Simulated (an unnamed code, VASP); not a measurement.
# F in VASP and in the unnamed code

```xyz
2
Lattice="9.0000 0.0000 0.0000 0.0000 9.5000 0.0000 0.0000 0.0000 10.0000" Properties=species:S:1:pos:R:3 pbc="T T T"
F     4.5000    4.7500    4.3081
F     4.5000    4.7500    5.6919
```

Alike in both runs: functional LDA; k mesh 1 × 1 × 1; occupations fermi-dirac, width 0.05 eV; no spin polarisation.

The unnamed code relaxed the structure, and its values are those at the end. VASP's run is a single point on that final structure, the one shown.

|  | VASP | unnamed code |
| --- | --- | --- |
| version | VASP 6.6.1 | unnamed code |
| potentials or method | VASP PAW LDA potentials, release 64 (F), cutoff 520 eV | plane waves, PAW |
| valence electrons in the cell | 14 | 14 |

|  | VASP | unnamed code | unnamed code less VASP |
| --- | --- | --- | --- |
| rms of the force components (eV/Å) | 0.357 | 0.008 | -0.3492 |

LDA's correlation is that of Perdew and Zunger in VASP and of Perdew and Wang (1992) in the unnamed code. One of these differences is far larger than is usual between the two programs; its cause wasn't traced. The unnamed code's warnings: stress scf threshold loose.

Cost of the runs:

- unnamed code: 4 s of wall time on 1 thread of an Arm Neoverse V2.

Each run was timed once on a host shared with other jobs, which can slow it. The unnamed code's time covers its whole relaxation, of 5 steps. The unnamed code was a development build. These times show the scale of the cost.
